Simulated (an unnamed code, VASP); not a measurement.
Ir: VASP beside the unnamed code

```
CELL_PARAMETERS angstrom
0.00000 1.90609 1.90609
1.90609 0.00000 1.90609
1.90609 1.90609 0.00000
ATOMIC_POSITIONS crystal
Ir 0.00000 0.00000 0.00000
```

Alike in both runs: task single point; functional LDA; k mesh 14 × 14 × 14; occupations gaussian, width 0.6 eV; no spin polarisation.

|  | VASP | unnamed code |
| --- | --- | --- |
| version | VASP 6.6.1 | unnamed code |
| potentials or method | VASP PAW LDA potentials, release 64 (Ir), cutoff 520 eV | plane waves (420 eV) with PAW, scalar-relativistic |
| valence electrons in the cell | 9 | 17 |

VASP gave:

| Property | Result |
| --- | --- |
| pressure (GPa) | 4.1 |

Problem. What did the unnamed code give for the same quantities?

Solution. Pressure (GPa): 1.4.

LDA's correlation is that of Perdew and Zunger in VASP and of Perdew and Wang (1992) in the unnamed code. VASP's potentials hold 9 valence electrons a cell and the unnamed code's 17, so a difference there can come from the potentials and not from the codes.

Spin-orbit coupling is off throughout.

Time and hardware:

|  | VASP | unnamed code |
| --- | --- | --- |
| wall time | not given | 0.62 s |
| run on | 1 core | 2 threads |
| processor | Intel Xeon 6975P-C | Arm Neoverse V2 |
| launch command | `mpirun -np 1 vasp_std > vasp.out` | `dft run input.yaml --threads 2 --pin off --max-ram 5120MiB --backend cpu --events-out ev --progress --plain --runs-dir out` |

Each run was timed once on a host shared with other jobs, which can slow it. A time includes anything else that the run computed. The unnamed code was a development build. These times show the scale of the cost.
